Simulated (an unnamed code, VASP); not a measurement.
# One calculation of In2CuO4, two programs

```
In Cu O
1.0
     5.12356    0.00000    0.00000
     0.00000    5.12356    0.00000
     0.00000    0.00000    6.05340
In Cu O
2 1 4
Direct
  0.00000 0.50000 0.00000
  0.50000 0.00000 0.00000
  0.00000 0.00000 0.00000
  0.00000 0.50000 0.60637
  0.50000 0.00000 0.60637
  0.00000 0.50000 0.39363
  0.50000 0.00000 0.39363
```

Alike in both runs: functional PBE; k mesh 8 × 8 × 6; occupations gaussian, width 0.1 eV; no spin polarisation.

The unnamed code relaxed the structure, and its values are those at the end. VASP's run is a single point on that final structure, the one shown.

|  | VASP | unnamed code |
| --- | --- | --- |
| version | VASP 6.6.1 | unnamed code |
| potentials or method | VASP PAW PBE potentials, release 64 (In_d, Cu_sv_GW, O) | scalar-relativistic, plane waves, PAW |
| plane-wave cutoff (eV) | 820 | 420 |
| valence electrons in the cell | 69 | 69 |

The unnamed code gave:

```
gap on the k mesh at the Fermi level (eV) : none
pressure (GPa)                            : 0.0
rms of the force components (eV/Å)        : 0.000
```

Question: What did VASP give for the same quantities?

Answer: gap on the k mesh at the Fermi level (eV): none; pressure (GPa): 0.3; rms of the force components (eV/Å): 0.239.

A gap of «none» marks a metal or a gap that the smearing closes. One of these differences is far larger than is usual between the two programs; its cause wasn't traced. With one functional, cell and mesh, what is left measures potentials, basis and numerics.

Time and hardware:

- unnamed code: 239 s of wall time on 1 thread of an Arm Neoverse V1, started by `dft run input.yaml --threads 1 --pin off --max-ram 2560MiB --backend cpu --events-out ev --progress --plain --runs-dir out`.

Each run was timed once on a host shared with other jobs, which can slow it. The unnamed code's time covers its whole relaxation, of 7 steps. The unnamed code was a development build.
